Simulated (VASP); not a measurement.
# In2GaP3 (P-3m1) in VASP: single point with PBE

Aim: the single point of In2GaP3 with PBE.

All numbers are computed with VASP 6.6.1; they aren't measurements. Logs are shortened: lines on timing, memory, paths and dates and some standing lists are left out, and cuts for length are marked.

**1. The cell of the first run**

The structure is trigonal, space group P-3m1 (No. 164). Conventional cell: a = 3.834 Å, b = 3.834 Å, c = 9.358 Å, α = 90.00°, β = 90.00°, γ = 120.00°. Within 3.6 Å of In (site symmetry 3m) lie 6 P at 2.75 to 2.77 Å. Ga (site symmetry -3m) has 6 P at 2.61 Å within 3.4 Å. P (site symmetry -3m) has 6 In at 2.75 Å within 3.6 Å. Within 3.4 Å of P (site symmetry 3m) lie 3 Ga at 2.61 Å and 3 In at 2.77 Å.

**2. Single point, PBE**

The input, INCAR:

```
SYSTEM = In2GaP3
PREC     = Accurate       ! precision mode
ENCUT    = 500            ! plane-wave cutoff, eV
EDIFF    = 1E-6           ! SCF threshold, eV
ISMEAR   = 0              ! smearing method
SIGMA    = 0.1            ! smearing width, eV
LREAL    = .False.        ! projectors in reciprocal space
LASPH    = .True.         ! aspherical terms in the spheres
NELM     = 120            ! most SCF steps
ALGO     = Normal         ! electronic algorithm
ISIF     = 2              ! what is computed and relaxed
LWAVE    = .False.        ! write WAVECAR
LCHARG   = .True.         ! write CHGCAR
GGA      = PE             ! functional
LELF     = .True.         ! ELF
LVHAR    = .True.       
NBANDS   = 36             ! bands
GGA_COMPAT= .False.
```

The input, KPOINTS:

```
regular mesh
0
Gamma
  12 12 4
  0 0 0
```

The input, POSCAR:

```
In2GaP3
1.0
    3.8340365733      0.0000000000      0.0000000000
   -1.9170182867      3.3203730715      0.0000000000
    0.0000000000      0.0000000000      9.3580850333
In Ga P
2 1 3
Direct
    0.3333333333      0.6666666667      0.6736683396
    0.6666666667      0.3333333333      0.3263316604
    0.0000000000      0.0000000000      0.0000000000
    0.0000000000      0.0000000000      0.5000000000
    0.3333333333      0.6666666667      0.1481884864
    0.6666666667      0.3333333333      0.8518115136
```

Potentials or basis: VASP PAW PBE potentials, release 64 (In_d, Ga_d, P).

Started as:

```console
$ cat potpaw_PBE.64/In_d/POTCAR potpaw_PBE.64/Ga_d/POTCAR potpaw_PBE.64/P/POTCAR > POTCAR
$ mpirun -np 1 vasp_std > vasp.out
```

OUTCAR:

```text
SYSTEM = In2GaP3
   PREC = Accurate
   ENCUT = 500
   EDIFF = 1E-6
   ISMEAR = 0
   LREAL = .False.
   LASPH = .True.
   NELM = 120
   ISIF = 2
   GGA = PE

 ion  position               nearest neighbor table
   1  0.333  0.667  0.674-   4 2.75   4 2.75   4 2.75   6 2.77   6 2.77   6 2.77   2 3.93   2 3.93
                             2 3.93
   2  0.667  0.333  0.326-   4 2.75   4 2.75   4 2.75   5 2.77   5 2.77   5 2.77   1 3.93   1 3.93
                             1 3.93
   3  0.000  0.000  0.000-   5 2.61   6 2.61   6 2.61   5 2.61   6 2.61   5 2.61
   4  0.000  0.000  0.500-   1 2.75   2 2.75   2 2.75   1 2.75   2 2.75   1 2.75
   5  0.333  0.667  0.148-   3 2.61   3 2.61   3 2.61   2 2.77   2 2.77   2 2.77
   6  0.667  0.333  0.852-   3 2.61   3 2.61   3 2.61   1 2.77   1 2.77   1 2.77

  LATTYP: Found a hexagonal cell.
 ALAT       =     3.8340365733
 C/A-ratio  =     2.4407918011

  Lattice vectors:

 A1 = (   3.8340365733,   0.0000000000,   0.0000000000)
 A2 = (  -1.9170182867,   3.3203730715,   0.0000000000)
 A3 = (   0.0000000000,   0.0000000000,   9.3580850333)

Analysis of symmetry for initial positions (statically):
=====================================================================
 Subroutine PRICEL returns:
 Original cell was already a primitive cell.

 Routine SETGRP: Setting up the symmetry group for a
 hexagonal supercell.

 Subroutine GETGRP returns: Found 12 space group operations
 (whereof 12 operations were pure point group operations)
 out of a pool of 24 trial point group operations.

The static configuration has the point symmetry D_3d.

Analysis of symmetry for dynamics (positions and initial velocities):
=====================================================================
 Subroutine PRICEL returns:
 Original cell was already a primitive cell.

 Routine SETGRP: Setting up the symmetry group for a
 hexagonal supercell.

 Subroutine GETGRP returns: Found 12 space group operations
 (whereof 12 operations were pure point group operations)
 out of a pool of 24 trial point group operations.

The dynamic configuration has the point symmetry D_3d.

 Subroutine INISYM returns: Found 12 space group operations
 (whereof 12 operations are pure point group operations),
 and found     1 'primitive' translations

----------------------------------------------------------------------------------------

                                     Primitive cell

  volume of cell :     119.1325

  direct lattice vectors                    reciprocal lattice vectors
[... 100 lines left out ...]
   NFREE  =      0    steps in history (QN), initial steepest desc. (CG)
   ISIF   =      2    stress and relaxation
   ISYM   =      2    0-nonsym 1-usesym 2-fastsym
   POTIM  = 0.5000    time-step for ionic-motion
   TEBEG  =    0.0;   TEEND  =   0.0 temperature during run
   PSTRESS=    0.0 pullay stress
   NELECT =      54.0000    total number of electrons
   NUPDOWN=      -1.0000    fix difference up-down
   EMIN   =  10.00;   EMAX   =-10.00  energy-range for DOS
   EFERMI =   0.00;   METHOD = LEGACY
   ISMEAR =     0;   SIGMA  =   0.10  broadening in eV -4-tet -1-fermi 0-gaus
   EFERMI_NEDOS =   21; number of points for ismear=-14 and -15
   IALGO  =     38    algorithm
   IMIX   =      4    mixing-type and parameters
     AMIX     =   0.40;   BMIX     =  1.00
     AMIX_MAG =   1.60;   BMIX_MAG =  1.00
  volume/ion in A,a.u.               =      19.86       133.99
  Fermi-wavevector in a.u.,A,eV,Ry     =   1.257562  2.376447 21.517096  1.581462
  Thomas-Fermi vector in A             =   2.391215
   LORBIT       =      0    0 simple, 1 ext, 2 COOP (PROOUT), +10 PAW based schemes
   GGA     = PE    functional components
   LHFCALC =     F    Hartree Fock is set to
   AEXX    =    0.0000 exact exchange contribution
   IVDW    =     0    specifies the selected vdW correction
   LEPSILON=     F    determine dielectric tensor
   LRPA    =     F    only Hartree local field effects (RPA)
 non-spin polarized calculation
 Gauss-broadening in eV      SIGMA  =   0.10
  energy-cutoff  :      500.00
  volume of cell :      119.13
 maximum number of plane-waves:      3050
   NGX = 13   NGY = 13   NGZ = 35

 number of electron      54.0000008 magnetization

 Free energy of the ion-electron system (eV)
  ---------------------------------------------------
  ext. energy  EPLUGINS =         0.00000000
  ---------------------------------------------------
  free energy    TOTEN  =       -24.06267872 eV

  energy without entropy =      -24.04523767  energy(sigma->0) =      -24.05395820

 E-fermi :   6.8658     XC(G=0): -10.5730

 val. band max:        6.8645190738   @ k =   0.1667   0.0000   0.2500
 cond. band min:       6.8810959050   @ k =   0.4167   0.0833   0.2500
 fundamental gap:      0.0165768312
 Fermi energy:         6.8658082120

 k-point     1 :       0.0000    0.0000    0.0000
  band No.  band energies     occupation
      1      -7.7100      2.00000
      2      -7.7100      2.00000
      3      -7.6822      2.00000
      4      -7.6539      2.00000
      5      -7.6539      2.00000
      6      -7.4314      2.00000
[... 925 lines left out ...]
     35      12.0590      0.00000
     36      12.6838      0.00000

 [... further k-points ...]

------------------------ aborting loop because EDIFF is reached ----------------------------------------

  FORCE on cell =-STRESS in cart. coord.  units (eV):
  Direction    XX          YY          ZZ          XY          YZ          ZX
  --------------------------------------------------------------------------------------
  -------------------------------------------------------------------------------------
  Total        0.0185877      0.0185877      0.0205691     -0.0000000     -0.0000000      0.0000000
  in kB        0.2499812      0.2499812      0.2766272     -0.0000000     -0.0000000      0.0000000
  external PRESSURE =       0.2588632 kB  Pullay stress =       0.0000000 kB

 VOLUME and BASIS-vectors are now :
 -----------------------------------------------------------------------------
  energy-cutoff  :      500.00
  volume of cell :      119.13
      direct lattice vectors                 reciprocal lattice vectors
     3.834036573  0.000000000  0.000000000     0.260821716  0.150585488  0.000000000
    -1.917018287  3.320373072  0.000000000     0.000000000  0.301170976  0.000000000
     0.000000000  0.000000000  9.358085033     0.000000000  0.000000000  0.106859469

 POSITION                                       TOTAL-FORCE (eV/Angst)
 -----------------------------------------------------------------------------------
     -0.00000      2.21358      6.30425         0.000000      0.000000     -0.004842
      1.91702      1.10679      3.05384         0.000000     -0.000000      0.004842
      0.00000      0.00000      0.00000         0.000000      0.000000      0.000000
      0.00000      0.00000      4.67904         0.000000      0.000000      0.000000
     -0.00000      2.21358      1.38676        -0.000000     -0.000000      0.006038
      1.91702      1.10679      7.97132        -0.000000      0.000000     -0.006038
 -----------------------------------------------------------------------------------
    total drift:                                0.000000      0.000000      0.000000

  FREE ENERGIE OF THE ION-ELECTRON SYSTEM (eV)
  ---------------------------------------------------
  free  energy   TOTEN  =       -24.0626787221 eV

  energy  without entropy=      -24.0452376730  energy(sigma->0) =      -24.05395820
```

OSZICAR:

```text
N       E                     dE             d eps       ncg     rms          rms(c)
DAV:   1     0.469760747007E+03    0.46976E+03   -0.24585E+04  5168   0.195E+03
DAV:   2     0.382733691343E+02   -0.43149E+03   -0.41940E+03  5020   0.474E+02
DAV:   3    -0.215845131096E+02   -0.59858E+02   -0.58360E+02  5888   0.171E+02
DAV:   4    -0.247404888483E+02   -0.31560E+01   -0.31217E+01  6368   0.373E+01
DAV:   5    -0.248531520665E+02   -0.11266E+00   -0.11257E+00  7432   0.734E+00    0.804E+00
DAV:   6    -0.240758255366E+02    0.77733E+00   -0.18540E+00  6876   0.155E+01    0.462E+00
DAV:   7    -0.240675941985E+02    0.82313E-02   -0.51352E-01  7384   0.358E+00    0.159E+00
DAV:   8    -0.240623333829E+02    0.52608E-02   -0.56583E-02  6800   0.213E+00    0.726E-01
DAV:   9    -0.240627071813E+02   -0.37380E-03   -0.65219E-03  6960   0.922E-01    0.174E-01
DAV:  10    -0.240626388458E+02    0.68336E-04   -0.76644E-04  7312   0.292E-01    0.109E-01
DAV:  11    -0.240626688326E+02   -0.29987E-04   -0.27094E-04  7360   0.142E-01    0.299E-02
DAV:  12    -0.240626780718E+02   -0.92392E-05   -0.47392E-05  5944   0.430E-02    0.302E-02
DAV:  13    -0.240626787221E+02   -0.65027E-06   -0.34838E-06  5772   0.971E-03
   1 F= -.24062679E+02 E0= -.24053958E+02  d E =-.174410E-01
```

Wall time 3.7 min (1 thread of Intel Xeon 8481C, shared host); peak memory 0.39 GiB.

What came out:

```yaml
Free_energy: -24.0627 eV
Pressure: 0.0 GPa
Largest_force: 0.006 eV/Å
Band_gap_on_the_k_mesh: zero (bands 27 and 28 overlap by 1.24 eV)
```

Forces in eV/Å, atoms in the order of the input:
```
In   0.000  0.000 -0.005
In   0.000  0.000  0.005
Ga   0.000  0.000  0.000
P    0.000  0.000  0.000
P    0.000  0.000  0.006
P    0.000  0.000 -0.006
```

Caveat: spin-orbit coupling is left out, which moves the levels of the heavy elements.
